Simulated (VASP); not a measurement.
Input of a VASP 6.6.1 run:

The input INCAR:

```
SYSTEM = Rh
PREC     = Accurate       ! precision mode
ENCUT    = 500            ! plane-wave cutoff, eV
EDIFF    = 1E-6           ! SCF threshold, eV
ISMEAR   = 0              ! smearing method
SIGMA    = 0.1            ! smearing width, eV
LREAL    = .FALSE.        ! projectors in reciprocal space
LASPH    = .TRUE.         ! aspherical terms in the spheres
NELM     = 120            ! most SCF steps
ALGO     = Normal         ! electronic algorithm
ISIF     = 2              ! what is computed and relaxed
LWAVE    = .FALSE.        ! write WAVECAR
LCHARG   = .FALSE.        ! write CHGCAR
GGA      = CA             ! functional
NBANDS   = 14             ! bands
GGA_COMPAT= .FALSE.
```

Contents of KPOINTS:

```
regular mesh
0
G
  20 20 20
  0 0 0
```

Contents of POSCAR:

```
Rh
1.0
    0.0000000000      1.8768452935      1.8768452935
    1.8768452935      0.0000000000      1.8768452935
    1.8768452935      1.8768452935      0.0000000000
Rh
1
Direct
    0.0000000000      0.0000000000      0.0000000000
```

Potentials or basis: VASP PAW LDA potentials, release 64 (Rh_pv).

Run with:

```bash
$ cat potpaw_LDA.64/Rh_pv/POTCAR > POTCAR
$ mpirun -np 1 vasp_std > vasp.out
```

(1) What does it give for the band gap on the k mesh?

(2) Estimate the pressure.

Answers

(1) zero (an odd number of electrons rules out a gap without spin polarisation).

(2) 1.0 GPa.

The LDA single point behind this needed 42 s (wall time) on one MPI rank of Intel Xeon (Emerald Rapids). The host was shared with other jobs.
